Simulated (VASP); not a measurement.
## MnS (Rambergite): single point with PBE

Crystal: MnS (Rambergite).

```
CELL_PARAMETERS angstrom
3.46058 0.00000 0.00000
-1.73029 2.99695 0.00000
0.00000 0.00000 5.98653
ATOMIC_POSITIONS crystal
Mn 0.33333 0.66667 0.00967
Mn 0.66667 0.33333 0.50967
S 0.33333 0.66667 0.37533
S 0.66667 0.33333 0.87533
```

```yaml
Program: VASP 6.6.1
Task: single point
Functional: PBE
Potentials_or_basis: VASP PAW PBE potentials, release 64 (Mn_pv, S)
Cutoff: 520 eV
k_mesh: 10 × 10 × 6
Occupations: gaussian, width 0.05 eV
Spin: no spin polarisation
Dipole_correction: no
Further_INCAR_settings: ALGO = Normal; EDIFF = 1e-06; NBANDS = 27
```

```yaml
Pressure: 0.1 GPa
Band_gap_on_the_k_mesh: zero (band 19 reaches 8.17 eV, above the bottom of band 20 at 6.92 eV)
```

Levels at points of the mesh, in eV from the Fermi level:
```
           k point  band 16  band 17  band 18  band 19  band 20  band 21  band 22  band 23
(0.00, 0.00, 0.00)    -0.98    -0.44    -0.43    -0.43     2.05     2.05     3.24     3.65
(0.50, 0.00, 0.00)    -1.30    -0.27    -0.19    -0.18    -0.04     0.31     0.42     1.60
(0.00, 0.00, 0.50)    -0.65    -0.65    -0.65     1.03     1.03     2.71     2.71     2.71
(0.50, 0.00, 0.50)    -0.81    -0.25    -0.25    -0.21    -0.21     0.84     0.84     1.25
```

Wall time 78 s on 1 thread of Intel(R) Xeon(R) Platinum 8259CL CPU @ 2.50GHz (Skylake/Cascade Lake), on a shared host, peak memory 0.22 GiB.

Caveat: the run has no spin polarisation; semilocal functionals often make such compounds metallic where correlation or magnetic order opens a gap, which also shifts bond lengths. With open d or f shells a metallic result of PBE can be an artefact of self-interaction; +U or a hybrid may open a gap.
